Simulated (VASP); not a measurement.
Input of a VASP 6.6.1 run:

INCAR

```
PREC = Accurate
ENCUT = 520
EDIFF = 1E-6
ISMEAR = 0
SIGMA = 0.05
LREAL = F
LASPH = T
NELM = 80
ALGO = Normal
ISIF = 2
LWAVE = F
LCHARG = F
LDIPOL = T
IDIPOL = 3
DIPOL = 0.5 0.5 0.500
GGA = PS
IBRION = 2
NSW = 80
EDIFFG = -0.02
```

File KPOINTS:

```
regular mesh
0
Gamma
  12 12 1
```

The input POSCAR:

```
PtS2
1.0
    3.5713268725      0.0000000000      0.0000000000
   -1.7856634363      3.0928597968      0.0000000000
    0.0000000000      0.0000000000     22.1614372366
S Pt
4 2
Direct
    0.6666666667      0.3333333333      0.3384257041
    0.3333333333      0.6666666667      0.4464133497
    0.6666666667      0.3333333333      0.5535866503
    0.3333333333      0.6666666667      0.6615742959
    0.0000000000      0.0000000000      0.3924195269
    0.0000000000      0.0000000000      0.6075804731
```

Potentials or basis: VASP PAW PBE potentials, release 64 (S, Pt).

Run with:

```bash
$ cat potpaw_PBE.64/S/POTCAR potpaw_PBE.64/Pt/POTCAR > POTCAR
$ mpirun -np 1 vasp_std > vasp.out
```

(1) What does it give for the band gap on the k mesh?

(2) Predict the energy gained by relaxing.

Answers

(1) 0.78 eV (least direct gap 1.31 eV).

(2) 0.4 meV/atom.

Caveat: spin-orbit coupling is left out, which moves the levels of the heavy elements.

Cost: the PBEsol relaxation behind this (6 atoms in its input) needed 4.3 min (wall time) on one MPI rank of Intel Xeon 8481C. The host was shared, so the time is rough.
